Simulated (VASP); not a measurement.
# RuSe (F-43m) in VASP: further runs

RuSe is run at these levels: revPBE, r2SCAN, PBE; tasks: single point.

Program: VASP 6.6.1. These are calculated values, not measurements. Logs are shortened: lines on timing, memory, paths and dates and some standing lists are left out, and cuts for length are marked.

### 1 The cell of the first run

It takes space group F-43m (No. 216, cubic). The conventional cell has a = 5.465 Å, b = 5.465 Å, c = 5.465 Å, α = 90.00°, β = 90.00°, γ = 90.00°. Within 3.1 Å of Ru (site symmetry -43m) lie 4 Se at 2.37 Å. Se (site symmetry -43m) has 4 Ru at 2.37 Å within 3.1 Å.

### 2 Single point, revPBE

Input file INCAR:

```
ALGO = Normal ; EDIFF = 1E-6
ENCUT = 500 ; GGA = RE
GGA_COMPAT = False ; ISIF = 2
ISMEAR = 0 ; LASPH = True
LCHARG = False ; LREAL = False
LWAVE = False ; NBANDS = 17
NELM = 120 ; PREC = Accurate
SIGMA = 0.05
```

Input file KPOINTS:

```
k-points
0
Gamma
  10 10 10
```

Input file POSCAR:

```
RuSe
1.0
    0.0000000000      2.7324236492      2.7324236492
    2.7324236492      0.0000000000      2.7324236492
    2.7324236492      2.7324236492      0.0000000000
Ru Se
1 1
Direct
    0.0000000000      0.0000000000      0.0000000000
    0.2500000000      0.2500000000      0.2500000000
```

Potentials or basis: VASP PAW PBE potentials, release 64 (Ru_pv, Se).

The run is started by

```console
$ cat potpaw_PBE.64/Ru_pv/POTCAR potpaw_PBE.64/Se/POTCAR > POTCAR
$ mpirun -np 1 vasp_std > vasp.out
```

OUTCAR:

```text
EDIFF = 1E-6
   ENCUT = 500
   GGA = RE
   ISIF = 2
   ISMEAR = 0
   LASPH = True
   LREAL = False
   NELM = 120
   PREC = Accurate

 ion  position               nearest neighbor table
   1  0.000  0.000  0.000-   2 2.37   2 2.37   2 2.37   2 2.37
   2  0.250  0.250  0.250-   1 2.37   1 2.37   1 2.37   1 2.37

  LATTYP: Found a face centered cubic cell.
 ALAT       =     5.4648472984

  Lattice vectors:

 A1 = (   0.0000000000,   2.7324236492,   2.7324236492)
 A2 = (   2.7324236492,   0.0000000000,   2.7324236492)
 A3 = (   2.7324236492,   2.7324236492,   0.0000000000)

Analysis of symmetry for initial positions (statically):
=====================================================================
 Subroutine PRICEL returns:
 Original cell was already a primitive cell.

 Routine SETGRP: Setting up the symmetry group for a
 face centered cubic supercell.

 Subroutine GETGRP returns: Found 24 space group operations
 (whereof 24 operations were pure point group operations)
 out of a pool of 48 trial point group operations.

The static configuration has the point symmetry T_d .

Analysis of symmetry for dynamics (positions and initial velocities):
=====================================================================
 Subroutine PRICEL returns:
 Original cell was already a primitive cell.

 Routine SETGRP: Setting up the symmetry group for a
 face centered cubic supercell.

 Subroutine GETGRP returns: Found 24 space group operations
 (whereof 24 operations were pure point group operations)
 out of a pool of 48 trial point group operations.

The dynamic configuration has the point symmetry T_d .

 Subroutine INISYM returns: Found 24 space group operations
 (whereof 24 operations are pure point group operations),
 and found     1 'primitive' translations

----------------------------------------------------------------------------------------

                                     Primitive cell

  volume of cell :      40.8013

  direct lattice vectors                    reciprocal lattice vectors
     0.000000000  2.732423649  2.732423649    -0.182987730  0.182987730  0.182987730
     2.732423649  0.000000000  2.732423649     0.182987730 -0.182987730  0.182987730
[... 79 lines left out ...]
   ISPIN  =      1    spin polarized calculation?
   LNONCOLLINEAR =      F non collinear calculations
   LSORBIT =      F    spin-orbit coupling
   LASPH  =      T    aspherical Exc in radial PAW
   ENCUT  =  500.0 eV  36.75 Ry    6.06 a.u.   7.05  7.05  7.05*2*pi/ulx,y,z
   NELM   =    120;   NELMIN=  2; NELMDL= -5     # of ELM steps
   EDIFF  = 0.1E-05   stopping-criterion for ELM
   LREAL  =      F    real-space projection
   EDIFFG = 0.1E-04   stopping-criterion for IOM
   NSW    =      0    number of steps for IOM
   IBRION =     -1    ionic relax: 0-MD 1-quasi-New 2-CG
   NFREE  =      0    steps in history (QN), initial steepest desc. (CG)
   ISIF   =      2    stress and relaxation
   ISYM   =      2    0-nonsym 1-usesym 2-fastsym
   POTIM  = 0.5000    time-step for ionic-motion
   TEBEG  =    0.0;   TEEND  =   0.0 temperature during run
   PSTRESS=    0.0 pullay stress
   NELECT =      20.0000    total number of electrons
   NUPDOWN=      -1.0000    fix difference up-down
   EMIN   =  10.00;   EMAX   =-10.00  energy-range for DOS
   EFERMI =   0.00;   METHOD = LEGACY
   ISMEAR =     0;   SIGMA  =   0.05  broadening in eV -4-tet -1-fermi 0-gaus
   EFERMI_NEDOS =   21; number of points for ismear=-14 and -15
   IALGO  =     38    algorithm
   IMIX   =      4    mixing-type and parameters
     AMIX     =   0.40;   BMIX     =  1.00
     AMIX_MAG =   1.60;   BMIX_MAG =  1.00
  volume/ion in A,a.u.               =      20.40       137.67
  Fermi-wavevector in a.u.,A,eV,Ry     =   1.290803  2.439265 22.669669  1.666174
  Thomas-Fermi vector in A             =   2.422613
   LORBIT       =      0    0 simple, 1 ext, 2 COOP (PROOUT), +10 PAW based schemes
   GGA     = RE    functional components
   LHFCALC =     F    Hartree Fock is set to
   AEXX    =    0.0000 exact exchange contribution
   IVDW    =     0    specifies the selected vdW correction
   LEPSILON=     F    determine dielectric tensor
   LRPA    =     F    only Hartree local field effects (RPA)
 non-spin polarized calculation
 Gauss-broadening in eV      SIGMA  =   0.05
  energy-cutoff  :      500.00
  volume of cell :       40.80
 maximum number of plane-waves:      1056
   NGX = 15   NGY = 15   NGZ = 15

 number of electron      19.9999997 magnetization

 Free energy of the ion-electron system (eV)
  ---------------------------------------------------
  ext. energy  EPLUGINS =         0.00000000
  ---------------------------------------------------
  free energy    TOTEN  =       -11.61282170 eV

  energy without entropy =      -11.61023976  energy(sigma->0) =      -11.61153073

 E-fermi :   6.6724     XC(G=0): -10.5920

 val. band max:        6.6666604380   @ k =   0.5000   0.4000   0.0000
 cond. band min:       6.6754855421   @ k =   0.4000   0.2000   0.1000
 fundamental gap:      0.0088251041
 Fermi energy:         6.6723545882

 k-point     1 :       0.0000    0.0000    0.0000
  band No.  band energies     occupation
      1     -35.9085      2.00000
      2     -35.9085      2.00000
      3     -35.9085      2.00000
      4      -8.4244      2.00000
      5       1.2816      2.00000
      6       1.2816      2.00000
[... 457 lines left out ...]
      4      -7.6216      2.00000
      5       0.3984      2.00000
      6       2.0392      2.00000
[... 9 lines left out ...]
     16      17.2919      0.00000
     17      18.3799      0.00000

 [... further k-points ...]

------------------------ aborting loop because EDIFF is reached ----------------------------------------

  FORCE on cell =-STRESS in cart. coord.  units (eV):
  Direction    XX          YY          ZZ          XY          YZ          ZX
  --------------------------------------------------------------------------------------
  -------------------------------------------------------------------------------------
  Total        1.1679367      1.1679367      1.1679367      0.0000000      0.0000000      0.0000000
  in kB       45.8622958     45.8622958     45.8622958      0.0000000      0.0000000      0.0000000
  external PRESSURE =      45.8622958 kB  Pullay stress =       0.0000000 kB

 VOLUME and BASIS-vectors are now :
 -----------------------------------------------------------------------------
  energy-cutoff  :      500.00
  volume of cell :       40.80
      direct lattice vectors                 reciprocal lattice vectors
     0.000000000  2.732423649  2.732423649    -0.182987730  0.182987730  0.182987730
     2.732423649  0.000000000  2.732423649     0.182987730 -0.182987730  0.182987730
     2.732423649  2.732423649  0.000000000     0.182987730  0.182987730 -0.182987730

 POSITION                                       TOTAL-FORCE (eV/Angst)
 -----------------------------------------------------------------------------------
      0.00000      0.00000      0.00000        -0.000000     -0.000000     -0.000000
      1.36621      1.36621      1.36621         0.000000      0.000000      0.000000
 -----------------------------------------------------------------------------------
    total drift:                               -0.000000     -0.000000     -0.000000

  FREE ENERGIE OF THE ION-ELECTRON SYSTEM (eV)
  ---------------------------------------------------
  free  energy   TOTEN  =       -11.6128217048 eV

  energy  without entropy=      -11.6102397567  energy(sigma->0) =      -11.61153073
```

OSZICAR:

```text
N       E                     dE             d eps       ncg     rms          rms(c)
DAV:   1     0.147982575664E+03    0.14798E+03   -0.11018E+04  1622   0.108E+03
DAV:   2    -0.773766249786E+01   -0.15572E+03   -0.15134E+03  1804   0.298E+02
DAV:   3    -0.117504493996E+02   -0.40128E+01   -0.39818E+01  2071   0.491E+01
DAV:   4    -0.117781549895E+02   -0.27706E-01   -0.27695E-01  1898   0.411E+00
DAV:   5    -0.117785568552E+02   -0.40187E-03   -0.40182E-03  2135   0.432E-01    0.112E+01
DAV:   6    -0.116517326210E+02    0.12682E+00   -0.76887E-01  1668   0.839E+00    0.509E+00
DAV:   7    -0.116208422836E+02    0.30890E-01   -0.15506E-01  1679   0.387E+00    0.365E+00
DAV:   8    -0.116123497642E+02    0.84925E-02   -0.27607E-02  1743   0.168E+00    0.206E-01
DAV:   9    -0.116125532719E+02   -0.20351E-03   -0.10849E-03  2028   0.224E-01    0.132E-01
DAV:  10    -0.116128065496E+02   -0.25328E-03   -0.26881E-04  1712   0.102E-01    0.221E-02
DAV:  11    -0.116128176091E+02   -0.11060E-04   -0.12908E-05  1974   0.261E-02    0.672E-03
DAV:  12    -0.116128213570E+02   -0.37479E-05   -0.75019E-06  1698   0.171E-02    0.311E-03
DAV:  13    -0.116128217048E+02   -0.34782E-06   -0.12865E-07  1642   0.262E-03
   1 F= -.11612822E+02 E0= -.11611531E+02  d E =-.258195E-02
```

stdout:

```text
POSCAR found type information on POSCAR RuSe
 POSCAR found :  2 types and       2 ions
 scaLAPACK will be used
 -----------------------------------------------------------------------------
|                                                                             |
|                                                                             |
|     You enforced a specific xc type in the INCAR file but a different       |
|     I HOPE YOU KNOW WHAT YOU ARE DOING!                                     |
|                                                                             |
 -----------------------------------------------------------------------------

 LDA part: xc-table for (Slater+PW92), standard interpolation
 POSCAR, INCAR and KPOINTS ok, starting setup
 FFT: planning ... GRIDC
 FFT: planning ... GRID_SOFT
 FFT: planning ... GRID
 WAVECAR not read
 entering main loop
```

It took 21 s on 1 thread of Intel Xeon 8481C, shared host; peak memory 0.18 GiB.

Results:

- Free energy: -11.6128 eV
- Pressure: 4.6 GPa
- Band gap on the k mesh: zero (bands 10 and 11 overlap by 2.58 eV)

Levels at points of the mesh, in eV from the Fermi level:
```tsv
k point	band 8	band 9	band 10	band 11	band 12	band 13
(0.00, 0.00, 0.00)	-1.80	-1.80	1.98	3.53	3.53	3.53
(0.50, 0.00, 0.00)	-1.54	-1.54	-1.24	1.58	1.58	4.24
(0.50, 0.50, 0.00)	-2.24	-1.20	-0.92	-0.42	-0.42	5.39
```

Caveat: the cell stands under pressure; the PAW data sets were made with another functional, which shifts forces and pressure a little.

### 3 Single point, r2SCAN

This run uses another cell than the first one, of 20.81 Å³/atom.

Input file POSCAR:

```
RuSe
1.0
    0.0000000000      2.7506307212      2.7506307212
    2.7506307212      0.0000000000      2.7506307212
    2.7506307212      2.7506307212      0.0000000000
Ru Se
1 1
Direct
    0.0000000000      0.0000000000      0.0000000000
    0.2500000000      0.2500000000      0.2500000000
```

Input file INCAR.step1:

```
ALGO = Normal ; EDIFF = 1E-5
ENCUT = 550 ; GGA = PE
GGA_COMPAT = False ; ISMEAR = 0
LASPH = True ; LCHARG = False
LREAL = False ; LWAVE = True
NBANDS = 17 ; NELM = 120
PREC = Accurate ; SIGMA = 0.05
```

Input file INCAR.step2:

```
ALGO = Normal ; EDIFF = 1E-6
ENCUT = 550 ; GGA_COMPAT = False
ISIF = 2 ; ISMEAR = 0
ISTART = 1 ; LASPH = True
LCHARG = False ; LMIXTAU = True
LREAL = False ; LWAVE = False
METAGGA = R2SCAN ; NBANDS = 17
NELM = 120 ; PREC = Accurate
SIGMA = 0.05
```

KPOINTS is that of step 2.

Potentials or basis: VASP PAW PBE potentials, release 64 (Ru_pv, Se).

The run is started by

```console
$ cat potpaw_PBE.64/Ru_pv/POTCAR potpaw_PBE.64/Se/POTCAR > POTCAR
$ cp INCAR.step1 INCAR
$ mpirun -np 1 vasp_std > vasp.out
$ cp INCAR.step2 INCAR
$ mpirun -np 1 vasp_std > vasp.out
```

Wall time 3.1 min (1 thread of Intel Xeon 8481C, shared host); peak memory 0.19 GiB.

It converged, with:

```
Free energy            : -39.5696 eV
Pressure               : -2.4 GPa
Band gap on the k mesh : zero (bands 10 and 11 overlap by 2.76 eV)
```

Levels at points of the mesh, in eV from the Fermi level:
| k point | band 8 | band 9 | band 10 | band 11 | band 12 | band 13 |
| --- | --- | --- | --- | --- | --- | --- |
| (0.00, 0.00, 0.00) | -1.92 | -1.92 | 2.25 | 3.55 | 3.55 | 3.55 |
| (0.50, 0.00, 0.00) | -1.64 | -1.64 | -1.23 | 1.59 | 1.59 | 4.49 |
| (0.50, 0.50, 0.00) | -2.17 | -1.32 | -1.02 | -0.40 | -0.40 | 5.57 |

Caveat: the PAW data sets were made with another functional, which shifts forces and pressure a little.

### 4 Single point, PBE

This run uses another cell than the first one, of 24.07 Å³/atom.

Input file INCAR:

```
SYSTEM = RuSe
PREC = Accurate ; ENCUT = 500
EDIFF = 1E-6 ; ISMEAR = 0
SIGMA = 0.05 ; LREAL = .False.
LASPH = .True. ; NELM = 120
ALGO = Normal ; ISIF = 2
LWAVE = .False. ; LCHARG = .False.
GGA = PE ; NBANDS = 17
GGA_COMPAT = .False.
```

Input file KPOINTS:

```
Automatic mesh
0
Gamma
  6 6 6
  0 0 0
```

Input file POSCAR:

```
RuSe
1.0
    0.0000000000      2.8872132262      2.8872132262
    2.8872132262      0.0000000000      2.8872132262
    2.8872132262      2.8872132262      0.0000000000
Ru Se
1 1
Direct
    0.0000000000      0.0000000000      0.0000000000
    0.2500000000      0.2500000000      0.2500000000
```

The run is started by

```console
$ cat potpaw_PBE.64/Ru_pv/POTCAR potpaw_PBE.64/Se/POTCAR > POTCAR
$ mpirun -np 1 vasp_std > vasp.out
```

Run time: 14 s. Hardware: 1 thread of Intel Xeon (Emerald Rapids), shared host; peak memory 0.17 GiB.

It converged, with:

```yaml
Free_energy: -12.1553 eV
Pressure: -11.7 GPa
Band_gap_on_the_k_mesh: zero (bands 10 and 11 overlap by 1.91 eV)
```

Levels at points of the mesh, in eV from the Fermi level:
```
           k point  band 8  band 9  band 10  band 11  band 12  band 13
(0.00, 0.00, 0.00)   -1.41   -1.41     1.45     2.69     2.69     2.69
(0.50, 0.00, 0.00)   -1.23   -1.23    -1.05     1.21     1.21     3.75
(0.50, 0.50, 0.00)   -1.71   -0.97    -0.83    -0.34    -0.34     4.63
```

Caveat: the cell stands under tension.

### 5 The runs side by side

```csv
level,cell,k mesh,cutoff (eV),gap on the mesh (eV),pressure (GPa)
revPBE,"a = 3.864 Å, angles 60.0°, 2 atoms",10 × 10 × 10,500,none,4.6
r2SCAN,"a = 3.890 Å, angles 60.0°, 2 atoms",10 × 10 × 10,550,none,-2.4
PBE,"a = 4.083 Å, angles 60.0°, 2 atoms",6 × 6 × 6,500,none,-11.7
```

Alike in all rows: task single point; potentials or basis VASP PAW PBE potentials, release 64 (Ru_pv, Se); no spin polarisation; smearing gaussian 0.05 eV.

Caveats: the PAW data sets were made with another functional, which shifts forces and pressure a little (at least some runs); the cell stands under pressure (at least some runs); the cell stands under tension (at least some runs).

Total energies depend on the potentials used, so only differences within one code and one set of settings carry meaning.

The gap in the log of VASP goes by the Fermi energy; the results here count the filled bands.